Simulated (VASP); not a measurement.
Here is a VASP 6.6.1 calculation.

Contents of INCAR:

```
SYSTEM = W2Cl3
PREC     = Accurate       ! precision mode
ENCUT    = 500            ! plane-wave cutoff, eV
EDIFF    = 1E-6           ! SCF threshold, eV
ISMEAR   = 0              ! smearing method
SIGMA    = 0.2            ! smearing width, eV
LREAL    = .FALSE.        ! projectors in reciprocal space
LASPH    = .TRUE.         ! aspherical terms in the spheres
NELM     = 120            ! most SCF steps
ALGO     = Normal         ! electronic algorithm
ISIF     = 2              ! what is computed and relaxed
LWAVE    = .FALSE.        ! write WAVECAR
LCHARG   = .FALSE.        ! write CHGCAR
GGA      = PE             ! functional
NBANDS   = 32             ! bands
GGA_COMPAT= .FALSE.
```

File KPOINTS:

```
Automatic mesh
0
G
  4 4 3
  0 0 0
```

Contents of POSCAR:

```
W2Cl3
1.0
    4.8786947062      0.0000000000      0.0000000000
   -2.4393473531      4.2250735529      0.0000000000
    0.0000000000      0.0000000000      4.7297135876
W Cl
2 3
Direct
    0.3333333333      0.6666666667      0.0000000000
    0.6666666667      0.3333333333      0.0000000000
    0.3333333333      0.6666666667      0.5000000000
    0.6666666667      0.3333333333      0.5000000000
    0.0000000000      0.0000000000      0.0000000000
```

Potentials or basis: VASP PAW PBE potentials, release 64 (W_sv, Cl).

Command:

```bash
$ cat potpaw_PBE.64/W_sv/POTCAR potpaw_PBE.64/Cl/POTCAR > POTCAR
$ mpirun -np 1 vasp_std > vasp.out
```

Q: Predict the pressure.

A: 0.1 GPa.

Q: Estimate the band gap on the k mesh.

A: Zero (an odd number of electrons rules out a gap without spin polarisation).

Caveat: the k points lie up to 0.44 Å⁻¹ apart, too coarse for converged energies and pressures of a metal; spin-orbit coupling is left out, which moves the levels of the heavy elements; an odd number of electrons without spin polarisation forces a metal; a magnetic or distorted state may lie lower.

Timing: the PBE single point behind this (5 atoms in its input) needed 22 s of wall time on one MPI rank of Intel Xeon 8481C. The host was shared with other jobs, which can slow a run.
